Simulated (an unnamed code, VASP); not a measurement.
**CoBr in VASP and in the unnamed code**

INCAR

```
  PREC = Accurate
  ENCUT = 600
  EDIFF = 1E-6
  ISMEAR = 0
  SIGMA = 0.1
  LREAL = False
  LASPH = True
  NELM = 80
  ALGO = Normal
  ISIF = 3
  LWAVE = False
  LCHARG = False
  GGA = PE
  IBRION = 2
  NSW = 80
  EDIFFG = -0.01
```

File KPOINTS:

```
Automatic mesh
0
Gamma
  12 12 10
```

POSCAR

```
CoBr
1.0
    3.4979561051      0.0000000000      0.0000000000
   -1.7489780525      3.0293188483      0.0000000000
    0.0000000000      0.0000000000      4.5020260000
Co Br
1 1
Direct
    0.0000000000      0.0000000000      0.0000000000
    0.0000000000      0.0000000000      0.5000000000
```

Input for the unnamed code:

```yaml
crystal:
  lattice:
    - [3.4979561051, 0.0, 0.0]
    - [-1.7489780525, 3.0293188483, 0.0]
    - [0.0, 0.0, 4.502026]
  atoms:
    - { symbol: Co, position: [0.0, 0.0, 0.0] }
    - { symbol: Br, position: [0.0, 0.0, 0.5] }
basis:
  ecutwfc: 420
kpoints:
  mp_grid: { grid: [12, 12, 10] }
hamiltonian:
  xc: pbe
scf:
  occupations: { method: gaussian, width: 0.1 }
  lower_state_search: "off"
output:
  forces: true
  stress: true
  eigenvalues: true
  write_density: true
  write_potential: true
  elf: true
  volumetric_format: npy
relax:
  adjacent_minimum: "off"
  f_tol: 0.01
  max_steps: 60
  cell: { stress_tol: 0.05 }
```

Alike in both runs: task relaxation of cell and atoms; functional PBE; k mesh 12 × 12 × 10; occupations gaussian, width 0.1 eV; no spin polarisation.

|  | VASP | unnamed code |
| --- | --- | --- |
| version | VASP 6.6.1 | unnamed code |
| potentials or method | VASP PAW PBE potentials, release 64 (Co, Br) | scalar-relativistic, plane waves, PAW |
| plane-wave cutoff (eV) | 600 | 420 |
| valence electrons in the cell | 16 | 24 |

```csv
,VASP,unnamed code,unnamed code less VASP
"gap on the k mesh at the Fermi level, each at its own relaxed structure (eV)",none,none,-
relaxed volume (Å³/atom),21.09,21.00,-0.095
relaxed length of the cell vector where the two differ most in proportion (Å),3.312,3.306,-0.0065
```

A gap of «none» marks a metal or a gap that the smearing closes. VASP's potentials hold 16 valence electrons a cell and the unnamed code's 24, so a difference there can come from the potentials and not from the codes.

Run times:

- unnamed code: 34 s of wall time on 1 thread of an Arm Neoverse V1, started by `dft run input.yaml --threads 1 --pin off --max-ram 2560MiB --backend cpu --events-out ev --progress --plain --runs-dir out`.

Each time is that of a single run on a host shared with other jobs, which can slow it. The unnamed code's time covers its whole relaxation, of 6 steps. The unnamed code was a development build.
